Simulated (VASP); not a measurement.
Write the native input for VASP 6.6.1 that does the following.

| Item | Value |
| --- | --- |
| Task | single point |
| Functional | LDA |
| Potentials or basis | VASP PAW LDA potentials, release 64 (Mo_sv) |
| Cutoff | 500 eV |
| k mesh | 19 × 19 × 19 |
| Occupations | fermi-dirac, width 0.1 eV |
| Spin | no spin polarisation |
| Dipole correction | no |
| Further INCAR settings | ALGO = Normal; EDIFF = 1e-06; NBANDS = 13 |

The structure of Mo lies in POSCAR:

```
Mo
1.0
   -1.3943026352      1.3943026352      1.3943026352
    1.3943026352     -1.3943026352      1.3943026352
    1.3943026352      1.3943026352     -1.3943026352
Mo
1
Direct
    0.0000000000      0.0000000000      0.0000000000
```

The input as run:

INCAR

```
ALGO = Normal
EDIFF = 1E-6
ENCUT = 500
GGA_COMPAT = F
ISIF = 2
ISMEAR = -1
LASPH = T
LCHARG = T
LELF = T
LREAL = F
LVHAR = T
LWAVE = F
NBANDS = 13
NELM = 120
PREC = Accurate
SIGMA = 0.1
```

KPOINTS

```
k-points
0
Gamma
  19 19 19
```

Potentials or basis: VASP PAW LDA potentials, release 64 (Mo_sv).

Command:

```sh
$ cat potpaw_LDA.64/Mo_sv/POTCAR > POTCAR
$ mpirun -np 1 vasp_std > vasp.out
```

Results of the run:

```
Pressure               : 188.3 GPa
Band gap on the k mesh : zero (bands 7 and 8 overlap by 8.54 eV)
```

Caveat: the cell stands under pressure.

Run time: 23 s on 1 thread of Intel(R) Xeon(R) Processor (Emerald Rapids), with other jobs on the host, peak memory 0.14 GiB.
